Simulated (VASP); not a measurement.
# Al2Ru (C2) in VASP: single point with r2SCAN

Aim: the single point of Al2Ru with r2SCAN.

Everything below comes from runs of VASP 6.6.1. Logs are shortened: lines on timing, memory, paths and dates and some standing lists are left out, and cuts for length are marked.

### Step 1. The cell of the first run

The structure is monoclinic, space group C2 (No. 5). The conventional cell has a = 4.705 Å, b = 7.980 Å, c = 4.982 Å, α = 90.00°, β = 118.18°, γ = 90.00°. Al (site symmetry 2) has 7 Al at 2.57 to 2.73 Å and 7 Ru at 2.63 to 3.19 Å within 3.4 Å. Within 3.4 Å of Al (site symmetry 2) lie 9 Al at 2.57 to 3.19 Å and 5 Ru at 2.60 to 2.72 Å. Al (site symmetry 2) has 5 Ru at 2.57 to 2.73 Å and 9 Al at 2.60 to 3.19 Å within 3.4 Å. Al (site symmetry 2) has 7 Al at 2.57 to 2.72 Å and 7 Ru at 2.63 to 3.19 Å within 3.4 Å. Ru (site symmetry 2) has 2 Ru at 2.57 Å and 12 Al at 2.57 to 3.19 Å within 3.4 Å. Ru (site symmetry 2) has 2 Ru at 2.57 Å and 12 Al at 2.60 to 3.19 Å within 3.4 Å.

### Step 2. Single point, r2SCAN

Input file POSCAR:

```
Al2Ru
1.0
    0.0000000000      3.9898374997      4.3915250777
    2.3524746913      0.0000000000      4.3915250777
    2.3524746913      3.9898374997      0.0000000000
Al Ru
4 2
Direct
    0.0790610300      0.4209389700      0.0790610300
    0.4209389700      0.0790610300      0.4209389700
    0.1709389700      0.8290610300      0.1709389700
    0.5000000000      0.5000000000      0.5000000000
    0.7500000000      0.7500000000      0.7500000000
    0.8290610300      0.1709389700      0.8290610300
```

Input file INCAR.step1:

```
SYSTEM = Al2Ru
PREC = Accurate ; ENCUT = 520
ISMEAR = 0 ; SIGMA = 0.1
LREAL = .False. ; LASPH = .True.
NELM = 100 ; NBANDS = 29
GGA = PE ; ALGO = Normal
EDIFF = 1E-4 ; LWAVE = .True.
LCHARG = .False.
```

Input file INCAR.step2:

```
SYSTEM = Al2Ru
PREC = Accurate ; ENCUT = 520
EDIFF = 1E-6 ; ISMEAR = 0
SIGMA = 0.1 ; LREAL = .False.
LASPH = .True. ; NELM = 100
ALGO = Normal ; ISIF = 2
LWAVE = .False. ; LCHARG = .False.
METAGGA = R2SCAN ; LMIXTAU = .True.
NBANDS = 29 ; ISTART = 1
```

Input file KPOINTS:

```
Automatic mesh
0
Gamma
  10 10 10
  0 0 0
```

Potentials or basis: VASP PAW PBE potentials, release 64 (Al, Ru_pv).

On the command line:

```console
$ cat potpaw_PBE.64/Al/POTCAR potpaw_PBE.64/Ru_pv/POTCAR > POTCAR
$ cp INCAR.step1 INCAR
$ mpirun -np 1 vasp_std > vasp.out
$ cp INCAR.step2 INCAR
$ mpirun -np 1 vasp_std > vasp.out
```

OUTCAR:

```text
SYSTEM = Al2Ru
   PREC = Accurate
   ENCUT = 520
   EDIFF = 1E-6
   ISMEAR = 0
   LREAL = .False.
   LASPH = .True.
   NELM = 100
   ISIF = 2
   METAGGA = R2SCAN
   ISTART = 1

 ion  position               nearest neighbor table
   1  0.079  0.421  0.079-   4 2.57   4 2.57   3 2.60   3 2.60   5 2.63   2 2.67   2 2.67   5 2.72
                             5 2.72   2 2.73   6 3.19   6 3.19   6 3.19   6 3.19
   2  0.421  0.079  0.421-   4 2.57   4 2.57   6 2.60   6 2.60   5 2.63   1 2.67   1 2.67   5 2.72
                             5 2.72   1 2.73   3 3.19   3 3.19   3 3.19   3 3.19
   3  0.171  0.829  0.171-   5 2.57   5 2.57   1 2.60   1 2.60   4 2.63   6 2.67   6 2.67   4 2.72
                             4 2.72   6 2.73   2 3.19   2 3.19   2 3.19   2 3.19
   4  0.500  0.500  0.500-   1 2.57   2 2.57   1 2.57   2 2.57   3 2.63   6 2.63   3 2.72   3 2.72
                             6 2.72   6 2.72   5 3.19   5 3.19   5 3.19   5 3.19
   5  0.750  0.750  0.750-   6 2.57   3 2.57   6 2.57   3 2.57   1 2.63   2 2.63   2 2.72   2 2.72
                             1 2.72   1 2.72   4 3.19   4 3.19   4 3.19   4 3.19
   6  0.829  0.171  0.829-   5 2.57   5 2.57   2 2.60   2 2.60   4 2.63   3 2.67   3 2.67   4 2.72
                             4 2.72   3 2.73   1 3.19   1 3.19   1 3.19   1 3.19

  LATTYP: Found a face centered orthorhombic cell.
 ALAT       =     4.7049493826
 B/A-ratio  =     1.6960171833
 C/A-ratio  =     1.8667682564

  Lattice vectors:

 A1 = (   0.0000000000,   3.9898374997,   4.3915250777)
 A2 = (   2.3524746913,   0.0000000000,   4.3915250777)
 A3 = (   2.3524746913,   3.9898374997,   0.0000000000)

Analysis of symmetry for initial positions (statically):
=====================================================================
 Subroutine PRICEL returns:
 Original cell was already a primitive cell.

 Routine SETGRP: Setting up the symmetry group for a
 face centered orthorhombic supercell.

 Subroutine GETGRP returns: Found  2 space group operations
 (whereof  2 operations were pure point group operations)
 out of a pool of  8 trial point group operations.

The static configuration has the point symmetry C_2 .

Analysis of symmetry for dynamics (positions and initial velocities):
=====================================================================
 Subroutine PRICEL returns:
 Original cell was already a primitive cell.

 Routine SETGRP: Setting up the symmetry group for a
 face centered orthorhombic supercell.

 Subroutine GETGRP returns: Found  2 space group operations
 (whereof  2 operations were pure point group operations)
 out of a pool of  8 trial point group operations.

The dynamic configuration has the point symmetry C_2 .

 Subroutine INISYM returns: Found  2 space group operations
 (whereof  2 operations are pure point group operations),
 and found     1 'primitive' translations

----------------------------------------------------------------------------------------

                                     Primitive cell

  volume of cell :      82.4376

  direct lattice vectors                    reciprocal lattice vectors
     0.000000000  3.989837500  4.391525078    -0.212542138  0.125318387  0.113855663
     2.352474691  0.000000000  4.391525078     0.212542138 -0.125318387  0.113855663
     2.352474691  3.989837500  0.000000000     0.212542138  0.125318387 -0.113855663

  length of vectors
     5.933320806  4.981930317  4.631731906     0.271738791  0.271738791  0.271738791

  position of ions in fractional coordinates (direct lattice)
     0.079061030  0.420938970  0.079061030
     0.420938970  0.079061030  0.420938970
     0.170938970  0.829061030  0.170938970
     0.500000000  0.500000000  0.500000000
     0.750000000  0.750000000  0.750000000
     0.829061030  0.170938970  0.829061030

  ion indices of the primitive-cell ions
   primitive index   ion index
                 1           1
                 2           2
                 3           3
                 4           4
                 5           5
                 6           6

----------------------------------------------------------------------------------------

 KPOINTS: Automatic mesh

Automatic generation of k-mesh.
 Grid dimensions read from file:
 generate k-points for:   10   10   10

 Generating k-lattice:

  Cartesian coordinates                     Fractional coordinates (reciprocal lattice)
    -0.021254214  0.012531839  0.011385566     0.100000000  0.000000000 -0.000000000
     0.021254214 -0.012531839  0.011385566     0.000000000  0.100000000  0.000000000
     0.021254214  0.012531839 -0.011385566    -0.000000000  0.000000000  0.100000000

  Length of vectors
     0.027173879  0.027173879  0.027173879

  Shift w.r.t. Gamma in fractional coordinates (k-lattice)
     0.000000000  0.000000000  0.000000000

 Subroutine IBZKPT returns following result:
 ===========================================

 Found    282 irreducible k-points:

 Following reciprocal coordinates:
            Coordinates               Weight
  0.000000  0.000000  0.000000      1.000000
  0.100000  0.000000  0.000000      4.000000
 -0.100000 -0.100000 -0.100000      4.000000
  0.200000  0.000000  0.000000      4.000000
 -0.200000 -0.200000 -0.200000      4.000000
  0.300000  0.000000  0.000000      4.000000
[... 16 lines left out ...]
 -0.300000  0.100000 -0.000000      4.000000
  0.300000  0.300000  0.400000      4.000000
 [... further k-points ...]
   k-points           NKPTS =    282   k-points in BZ     NKDIM =    282   number of bands    NBANDS=     29
   number of dos      NEDOS =    301   number of ions     NIONS =      6
   total plane-waves  NPLWV =  69120
   dimension x,y,z NGX =    48 NGY =   40 NGZ =   36
   dimension x,y,z NGXF=    96 NGYF=   80 NGZF=   72
   ions per type =               4   2
   NGX,Y,Z   is equivalent  to a cutoff of  13.45, 13.35, 12.92 a.u.
   NGXF,Y,Z  is equivalent  to a cutoff of  26.90, 26.70, 25.84 a.u.
 SYSTEM =  Al2Ru
   PREC   = accura    normal or accurate (medium, high low for compatibility)
   ISTART =      1    job   : 0-new  1-cont  2-samecut
   ICHARG =      0    charge: 1-file 2-atom 10-const
   ISPIN  =      1    spin polarized calculation?
   LNONCOLLINEAR =      F non collinear calculations
   LSORBIT =      F    spin-orbit coupling
   LASPH  =      T    aspherical Exc in radial PAW
   ENCUT  =  520.0 eV  38.22 Ry    6.18 a.u.  11.03  9.26  8.61*2*pi/ulx,y,z
   NELM   =    100;   NELMIN=  2; NELMDL=  0     # of ELM steps
   EDIFF  = 0.1E-05   stopping-criterion for ELM
   LREAL  =      F    real-space projection
   EDIFFG = 0.1E-04   stopping-criterion for IOM
   NSW    =      0    number of steps for IOM
   IBRION =     -1    ionic relax: 0-MD 1-quasi-New 2-CG
   NFREE  =      0    steps in history (QN), initial steepest desc. (CG)
   ISIF   =      2    stress and relaxation
   ISYM   =      2    0-nonsym 1-usesym 2-fastsym
   POTIM  = 0.5000    time-step for ionic-motion
   TEBEG  =    0.0;   TEEND  =   0.0 temperature during run
   PSTRESS=    0.0 pullay stress
   NELECT =      40.0000    total number of electrons
   NUPDOWN=      -1.0000    fix difference up-down
   EMIN   =  10.00;   EMAX   =-10.00  energy-range for DOS
   EFERMI =   0.00;   METHOD = LEGACY
   ISMEAR =     0;   SIGMA  =   0.10  broadening in eV -4-tet -1-fermi 0-gaus
   EFERMI_NEDOS =   21; number of points for ismear=-14 and -15
   IALGO  =     38    algorithm
   IMIX   =      4    mixing-type and parameters
     AMIX     =   0.40;   BMIX     =  1.00
     AMIX_MAG =   1.60;   BMIX_MAG =  1.00
  volume/ion in A,a.u.               =      13.74        92.72
  Fermi-wavevector in a.u.,A,eV,Ry     =   1.286430  2.431001 22.516327  1.654903
  Thomas-Fermi vector in A             =   2.418505
   LORBIT       =      0    0 simple, 1 ext, 2 COOP (PROOUT), +10 PAW based schemes
   METAGGA = R2SCAN    functional components
   LHFCALC =     F    Hartree Fock is set to
   AEXX    =    0.0000 exact exchange contribution
   IVDW    =     0    specifies the selected vdW correction
   LEPSILON=     F    determine dielectric tensor
   LRPA    =     F    only Hartree local field effects (RPA)
 non-spin polarized calculation
 Gauss-broadening in eV      SIGMA  =   0.10
  energy-cutoff  :      520.00
  volume of cell :       82.44
 maximum number of plane-waves:      2240
 NGX is ok and might be reduce to    48
   NGX = 23   NGY = 19   NGZ = 17

 number of electron      40.0000002 magnetization

 Free energy of the ion-electron system (eV)
  ---------------------------------------------------
  ext. energy  EPLUGINS =         0.00000000
  ---------------------------------------------------
  free energy    TOTEN  =       -79.18932910 eV

  energy without entropy =      -79.17019284  energy(sigma->0) =      -79.17976097

 E-fermi :  10.6413     XC(G=0): -12.8369

 val. band max:       10.6412975951   @ k =  -0.3000   0.1000   0.1000
 cond. band min:      10.6427836012   @ k =  -0.4000   0.0000   0.2000
 fundamental gap:      0.0014860061
 Fermi energy:        10.6413499419

 k-point     1 :       0.0000    0.0000    0.0000
  band No.  band energies     occupation
      1     -33.5121      2.00000
      2     -33.1388      2.00000
      3     -33.1339      2.00000
      4     -33.0951      2.00000
      5     -33.0295      2.00000
      6     -32.6660      2.00000
[... 21 lines left out ...]
     28      15.7854      0.00000
     29      16.0198      0.00000

 k-point     2 :       0.1000    0.0000    0.0000
  band No.  band energies     occupation
      1     -33.5121      2.00000
      2     -33.1390      2.00000
      3     -33.1346      2.00000
      4     -33.0950      2.00000
      5     -33.0291      2.00000
      6     -32.6660      2.00000
[... 21 lines left out ...]
     28      15.5088      0.00000
     29      16.6075      0.00000

 k-point     3 :      -0.1000   -0.1000   -0.1000
  band No.  band energies     occupation
      1     -33.4958      2.00000
      2     -33.1349      2.00000
      3     -33.1314      2.00000
      4     -33.0990      2.00000
      5     -33.0320      2.00000
      6     -32.6839      2.00000
[... 638 lines left out ...]
      5     -33.0292      2.00000
      6     -32.6839      2.00000
[... 21 lines left out ...]
     28      17.1301      0.00000
     29      17.9908      0.00000

 k-point    24 :       0.3000    0.3000    0.4000
  band No.  band energies     occupation
      1     -33.3805      2.00000
      2     -33.1421      2.00000
      3     -33.1138      2.00000
      4     -33.0922      2.00000
      5     -33.0486      2.00000
      6     -32.8113      2.00000
[... 21 lines left out ...]
     28      16.8383      0.00000
     29      17.9956      0.00000

 [... further k-points ...]

------------------------ aborting loop because EDIFF is reached ----------------------------------------

  FORCE on cell =-STRESS in cart. coord.  units (eV):
  Direction    XX          YY          ZZ          XY          YZ          ZX
  --------------------------------------------------------------------------------------
  -------------------------------------------------------------------------------------
  Total        0.9347177     -1.7434847     11.6475539      0.0000000      0.0000000      5.3498438
  in kB       18.1662601    -33.8846655    226.3704751      0.0000000      0.0000000    103.9743355
  external PRESSURE =      70.2173566 kB  Pullay stress =       0.0000000 kB

 VOLUME and BASIS-vectors are now :
 -----------------------------------------------------------------------------
  energy-cutoff  :      520.00
  volume of cell :       82.44
      direct lattice vectors                 reciprocal lattice vectors
     0.000000000  3.989837500  4.391525078    -0.212542138  0.125318387  0.113855663
     2.352474691  0.000000000  4.391525078     0.212542138 -0.125318387  0.113855663
     2.352474691  3.989837500  0.000000000     0.212542138  0.125318387 -0.113855663

 POSITION                                       TOTAL-FORCE (eV/Angst)
 -----------------------------------------------------------------------------------
      1.17624      0.63088      2.19576        -0.000000      0.414210      0.000000
      1.17624      3.35896      2.19576        -0.000000     -0.569147      0.000000
      2.35247      1.36404      4.39153        -0.000000     -0.186816      0.000000
      2.35247      3.98984      4.39153        -0.000000      0.079340      0.000000
      3.52871      5.98476      6.58729         0.000000     -1.435942     -0.000000
      2.35247      6.61564      4.39153         0.000000      1.698355      0.000000
 -----------------------------------------------------------------------------------
    total drift:                                0.000856      0.000685     -0.001566

  FREE ENERGIE OF THE ION-ELECTRON SYSTEM (eV)
  ---------------------------------------------------
  free  energy   TOTEN  =       -79.1893291024 eV

  energy  without entropy=      -79.1701928390  energy(sigma->0) =      -79.17976097
```

It took 1.6 h on 1 thread of Oxide Virtual Turin-like, shared host; peak memory 0.63 GiB.

Results:

* Free energy: -79.1893 eV
* Pressure: 7.0 GPa
* Largest force: 1.698 eV/Å
* Band gap on the k mesh: zero (bands 20 and 21 overlap by 1.14 eV)

Forces in eV/Å, atoms in the order of the input:
```
Al   0.000  0.414  0.000
Al   0.000 -0.569  0.000
Al   0.000 -0.187  0.000
Al   0.000  0.079  0.000
Ru   0.000 -1.436  0.000
Ru   0.000  1.698  0.000
```

Caveat: the stress differs along the axes, from -3 to 23 GPa; the PAW data sets were made with another functional, which shifts forces and pressure a little.
